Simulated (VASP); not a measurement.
# SiGe3 (R3m) in VASP: relaxation of cell and atoms with PBE

Aim: the relaxation of cell and atoms of SiGe3 with PBE.

Program: VASP 6.6.1. These are calculated values, not measurements. Logs are shortened: lines on timing, memory, paths and dates and some standing lists are left out, and cuts for length are marked.

### Step 1. The cell of the first run

Symmetry: R3m, No. 160, trigonal system. The conventional cell has a = 3.846 Å, b = 3.846 Å, c = 18.840 Å, α = 90.00°, β = 90.00°, γ = 120.00°. Si (site symmetry 3m) has 4 Ge at 2.36 Å within 3.1 Å. Ge (site symmetry 3m) has 4 Ge at 2.35 to 2.36 Å within 3.1 Å. Ge (site symmetry 3m) has 1 Ge at 2.35 Å and 3 Si at 2.36 Å within 3.1 Å. Ge (site symmetry 3m) has 1 Si at 2.36 Å and 3 Ge at 2.36 Å within 3.1 Å.

### Step 2. Relaxation of cell and atoms, PBE

The input, INCAR:

```
SYSTEM = SiGe3
  PREC = Accurate
  ENCUT = 600
  EDIFF = 1E-7
  ISMEAR = -1
  SIGMA = 0.02
  LREAL = .False.
  LASPH = .True.
  NELM = 60
  ALGO = Normal
  ISIF = 3
  LWAVE = .False.
  LCHARG = .False.
  GGA = PE
  IBRION = 2
  NSW = 80
  EDIFFG = -0.005
```

The input, KPOINTS:

```
Automatic mesh
0
Gamma
  8 8 8
  0 0 0
```

The input, POSCAR:

```
SiGe3
1.0
    1.9228494481      1.1101576465      6.2800000000
   -1.9228494481      1.1101576465      6.2800000000
    0.0000000000     -2.2203152929      6.2800000000
Si Ge
1 3
Direct
    1.0000000000      0.0000000000      0.0000000000
    0.5000000000      0.5000000000      0.5000000000
    0.3750000000      0.3750000000      0.3750000000
    0.8750000000      0.8750000000      0.8750000000
```

Potentials or basis: VASP PAW PBE potentials, release 64 (Si, Ge_d).

On the command line:

```
cat potpaw_PBE.64/Si/POTCAR potpaw_PBE.64/Ge_d/POTCAR > POTCAR
mpirun -np 1 vasp_std > vasp.out
```

OUTCAR:

```text
SYSTEM = SiGe3
   PREC = Accurate
   ENCUT = 600
   EDIFF = 1E-7
   ISMEAR = -1
   LREAL = .False.
   LASPH = .True.
   NELM = 60
   ISIF = 3
   GGA = PE
   IBRION = 2
   NSW = 80
   EDIFFG = -0.005

 ion  position               nearest neighbor table
   1  0.000  0.000  0.000-   4 2.35   3 2.36   3 2.36   3 2.36
   2  0.500  0.500  0.500-   3 2.35   4 2.36   4 2.36   4 2.36
   3  0.375  0.375  0.375-   2 2.35   1 2.36   1 2.36   1 2.36
   4  0.875  0.875  0.875-   1 2.35   2 2.36   2 2.36   2 2.36

  LATTYP: Found a trigonal (rhomboedric) cell.
 ALAT       =     6.6609458788
 COS(alpha) =     0.8333333333

  Lattice vectors:

 A1 = (   1.9228494481,   1.1101576465,   6.2800000000)
 A2 = (  -1.9228494481,   1.1101576465,   6.2800000000)
 A3 = (   0.0000000000,  -2.2203152929,   6.2800000000)

Analysis of symmetry for initial positions (statically):
=====================================================================
 Subroutine PRICEL returns:
 Original cell was already a primitive cell.

 Routine SETGRP: Setting up the symmetry group for a
 trigonal (rhombohedral) supercell.

 Subroutine GETGRP returns: Found  6 space group operations
 (whereof  6 operations were pure point group operations)
 out of a pool of 12 trial point group operations.

The static configuration has the point symmetry C_3v.

Analysis of symmetry for dynamics (positions and initial velocities):
=====================================================================
 Subroutine PRICEL returns:
 Original cell was already a primitive cell.

 Routine SETGRP: Setting up the symmetry group for a
 trigonal (rhombohedral) supercell.

 Subroutine GETGRP returns: Found  6 space group operations
 (whereof  6 operations were pure point group operations)
 out of a pool of 12 trial point group operations.

The dynamic configuration has the point symmetry C_3v.

 Subroutine INISYM returns: Found  6 space group operations
 (whereof  6 operations are pure point group operations),
 and found     1 'primitive' translations

----------------------------------------------------------------------------------------

                                     Primitive cell

  volume of cell :      80.4342

  direct lattice vectors                    reciprocal lattice vectors
     1.922849448  1.110157647  6.280000000     0.260030758  0.150128828  0.053078556
    -1.922849448  1.110157647  6.280000000    -0.260030758  0.150128828  0.053078556
     0.000000000 -2.220315293  6.280000000     0.000000000 -0.300257657  0.053078556

  length of vectors
     6.660945879  6.660945879  6.660945879     0.304913092  0.304913092  0.304913092

  position of ions in fractional coordinates (direct lattice)
     0.000000000  0.000000000  0.000000000
     0.500000000  0.500000000  0.500000000
     0.375000000  0.375000000  0.375000000
     0.875000000  0.875000000  0.875000000

  ion indices of the primitive-cell ions
   primitive index   ion index
                 1           1
                 2           2
                 3           3
                 4           4

----------------------------------------------------------------------------------------

 KPOINTS: Automatic mesh

Automatic generation of k-mesh.
 Grid dimensions read from file:
 generate k-points for:    8    8    8

 Generating k-lattice:

  Cartesian coordinates                     Fractional coordinates (reciprocal lattice)
     0.032503845  0.018766104  0.006634820     0.125000000  0.000000000 -0.000000000
    -0.032503845  0.018766104  0.006634820     0.000000000  0.125000000 -0.000000000
     0.000000000 -0.037532207  0.006634820    -0.000000000 -0.000000000  0.125000000

  Length of vectors
     0.038114136  0.038114136  0.038114136

  Shift w.r.t. Gamma in fractional coordinates (k-lattice)
     0.000000000  0.000000000  0.000000000

 Subroutine IBZKPT returns following result:
 ===========================================

 Found     65 irreducible k-points:

 Following reciprocal coordinates:
            Coordinates               Weight
  0.000000  0.000000  0.000000      1.000000
  0.125000 -0.000000  0.000000      6.000000
  0.250000 -0.000000  0.000000      6.000000
  0.375000 -0.000000  0.000000      6.000000
  0.500000 -0.000000  0.000000      3.000000
  0.125000  0.125000  0.000000      6.000000
[... 16 lines left out ...]
  0.250000  0.125000  0.125000      6.000000
  0.375000  0.125000  0.125000      6.000000
 [... further k-points ...]
   k-points           NKPTS =     65   k-points in BZ     NKDIM =     65   number of bands    NBANDS=     27
   number of dos      NEDOS =    301   number of ions     NIONS =      4
   total plane-waves  NPLWV = 157464
   dimension x,y,z NGX =    54 NGY =   54 NGZ =   54
   dimension x,y,z NGXF=   108 NGYF=  108 NGZF=  108
   ions per type =               1   3
   NGX,Y,Z   is equivalent  to a cutoff of  13.48, 13.48, 13.48 a.u.
   NGXF,Y,Z  is equivalent  to a cutoff of  26.95, 26.95, 26.95 a.u.
 SYSTEM =  SiGe3
   PREC   = accura    normal or accurate (medium, high low for compatibility)
   ISTART =      0    job   : 0-new  1-cont  2-samecut
   ICHARG =      2    charge: 1-file 2-atom 10-const
   ISPIN  =      1    spin polarized calculation?
   LNONCOLLINEAR =      F non collinear calculations
   LSORBIT =      F    spin-orbit coupling
   LASPH  =      T    aspherical Exc in radial PAW
   ENCUT  =  600.0 eV  44.10 Ry    6.64 a.u.  13.30 13.30 13.30*2*pi/ulx,y,z
   NELM   =     60;   NELMIN=  2; NELMDL= -5     # of ELM steps
   EDIFF  = 0.1E-06   stopping-criterion for ELM
   LREAL  =      F    real-space projection
   EDIFFG = -.5E-02   stopping-criterion for IOM
   NSW    =     80    number of steps for IOM
   IBRION =      2    ionic relax: 0-MD 1-quasi-New 2-CG
   NFREE  =      1    steps in history (QN), initial steepest desc. (CG)
   ISIF   =      3    stress and relaxation
   ISYM   =      2    0-nonsym 1-usesym 2-fastsym
   POTIM  = 0.5000    time-step for ionic-motion
   TEBEG  =    0.0;   TEEND  =   0.0 temperature during run
   PSTRESS=    0.0 pullay stress
   NELECT =      46.0000    total number of electrons
   NUPDOWN=      -1.0000    fix difference up-down
   EMIN   =  10.00;   EMAX   =-10.00  energy-range for DOS
   EFERMI =   0.00;   METHOD = LEGACY
   ISMEAR =    -1;   SIGMA  =   0.02  broadening in eV -4-tet -1-fermi 0-gaus
   EFERMI_NEDOS =   21; number of points for ismear=-14 and -15
   IALGO  =     38    algorithm
   IMIX   =      4    mixing-type and parameters
     AMIX     =   0.40;   BMIX     =  1.00
     AMIX_MAG =   1.60;   BMIX_MAG =  1.00
  volume/ion in A,a.u.               =      20.11       135.70
  Fermi-wavevector in a.u.,A,eV,Ry     =   1.358878  2.567907 25.123834  1.846550
  Thomas-Fermi vector in A             =   2.485674
   LORBIT       =      0    0 simple, 1 ext, 2 COOP (PROOUT), +10 PAW based schemes
   GGA     = PE    functional components
   LHFCALC =     F    Hartree Fock is set to
   AEXX    =    0.0000 exact exchange contribution
   IVDW    =     0    specifies the selected vdW correction
   LEPSILON=     F    determine dielectric tensor
   LRPA    =     F    only Hartree local field effects (RPA)
 conjugate gradient relaxation of ions
 non-spin polarized calculation
  energy-cutoff  :      600.00
  volume of cell :       80.43
 maximum number of plane-waves:      2713
 NGX is ok and might be reduce to    54
   NGX = 27   NGY = 27   NGZ = 27

--------------------------------------- Ionic step        1  -------------------------------------------

 number of electron      46.0000002 magnetization

 Free energy of the ion-electron system (eV)
  ---------------------------------------------------
  ext. energy  EPLUGINS =         0.00000000
  ---------------------------------------------------
  free energy    TOTEN  =       -18.53533654 eV

  energy without entropy =      -18.53533642  energy(sigma->0) =      -18.53533648

 E-fermi :   6.3218     XC(G=0): -10.2235

 val. band max:        6.1106519215   @ k =   0.0000   0.0000   0.0000
 cond. band min:       6.5516807886   @ k =  -0.3750  -0.3750   0.2500
 fundamental gap:      0.4410288671
 Fermi energy:         6.3218244851

 k-point     1 :       0.0000    0.0000    0.0000
  band No.  band energies     occupation
      1     -18.7722      2.00000
      2     -18.7722      2.00000
      3     -18.7244      2.00000
      4     -18.6837      2.00000
      5     -18.6837      2.00000
      6     -18.5475      2.00000
[... 1547 lines left out ...]
  FREE ENERGIE OF THE ION-ELECTRON SYSTEM (eV)
  ---------------------------------------------------
  free  energy   TOTEN  =       -18.8998325046 eV

  energy  without entropy=      -18.8998224974  energy(sigma->0) =      -18.89982750

[... ionic steps 4 to 9 ...]

--------------------------------------- Ionic step       10  -------------------------------------------

 number of electron      46.0000015 magnetization

------------------------ aborting loop because EDIFF is reached ----------------------------------------

  FORCE on cell =-STRESS in cart. coord.  units (eV):
  Direction    XX          YY          ZZ          XY          YZ          ZX
  --------------------------------------------------------------------------------------
  -------------------------------------------------------------------------------------
  Total        0.0079246      0.0079246      0.0017419      0.0000000      0.0000000      0.0000000
  in kB        0.1388607      0.1388607      0.0305230      0.0000000      0.0000000      0.0000000
  external PRESSURE =       0.1027481 kB  Pullay stress =       0.0000000 kB
[... 61 lines left out ...]
  energy  without entropy=      -18.9030081592  energy(sigma->0) =      -18.90301119

--------------------------------------- Ionic step       12  -------------------------------------------

 number of electron      46.0000015 magnetization

 Free energy of the ion-electron system (eV)
  ---------------------------------------------------
  ext. energy  EPLUGINS =         0.00000000
  ---------------------------------------------------
  free energy    TOTEN  =       -18.90301846 eV

  energy without entropy =      -18.90301237  energy(sigma->0) =      -18.90301542

 E-fermi :   4.9499     XC(G=0):  -9.6337

 val. band max:        4.8315994560   @ k =   0.0000   0.0000   0.0000
 cond. band min:       5.0562330691   @ k =   0.0000   0.0000   0.0000
 fundamental gap:      0.2246336131
 Fermi energy:         4.9498529386

 k-point     1 :       0.0000    0.0000    0.0000
  band No.  band energies     occupation
      1     -19.8131      2.00000
      2     -19.8116      2.00000
      3     -19.8116      2.00000
      4     -19.7513      2.00000
      5     -19.7513      2.00000
      6     -19.7084      2.00000
[... 742 lines left out ...]
  FREE ENERGIE OF THE ION-ELECTRON SYSTEM (eV)
  ---------------------------------------------------
  free  energy   TOTEN  =       -18.9030184609 eV

  energy  without entropy=      -18.9030123733  energy(sigma->0) =      -18.90301542

 reached required accuracy - stopping structural energy minimisation
```

It took 31 min on 1 thread of Intel Xeon 6975P-C (Granite Rapids), shared host; peak memory 0.51 GiB.

Results:

```
Free energy                            : -18.9030 eV
Relaxed volume                         : 22.86 Å³/atom
Relaxed cell                           : a = 6.950 Å, b = 6.950 Å, c = 6.950 Å, α = 33.57°, β = 33.57°, γ = 33.57°
Space group after relaxing (to 0.05 Å) : R3m (No. 160)
Energy gained by relaxing              : 91.9 meV/atom
Ionic steps                            : 12
Pressure after relaxing                : 0.0 GPa
Largest force after relaxing           : 0.004 eV/Å
Band gap on the k mesh                 : 0.22 eV, direct
```

Forces on the atoms (eV/Å):
```
Si   0.000  0.000  0.004
Ge   0.000  0.000 -0.001
Ge   0.000  0.000 -0.001
Ge   0.000  0.000 -0.002
```

Step by step:
```tsv
step	energy change (eV)	largest force (eV/Å)	pressure (GPa)	volume (Å³)
1	0.0000	0.5716	11.56	80.43
2	-0.2683	0.0674	-4.15	98.53
3	-0.3645	0.2036	-0.08	91.56
4	-0.3644	0.1968	-0.21	91.79
5	-0.3670	0.0810	-0.22	91.69
6	-0.3676	0.0172	-0.17	91.62
7	-0.3676	0.0179	-0.13	91.62
8	-0.3677	0.0089	0.03	91.36
9	-0.3677	0.0096	0.03	91.40
10	-0.3677	0.0094	0.01	91.43
11	-0.3677	0.0091	-0.02	91.44
12	-0.3677	0.0044	0.00	91.44
```

Final structure:
```xyz
4
Lattice="2.0071 1.1588 6.5522 -2.0071 1.1588 6.5522 0.0000 -2.3176 6.5522" Properties=species:S:1:pos:R:3 pbc="T T T"
Si    0.0000    0.0000   19.6567
Ge    0.0000    0.0000    9.8293
Ge    0.0000    0.0000    7.3366
Ge    0.0000    0.0000   17.2334
```

A k mesh can miss the band edges.
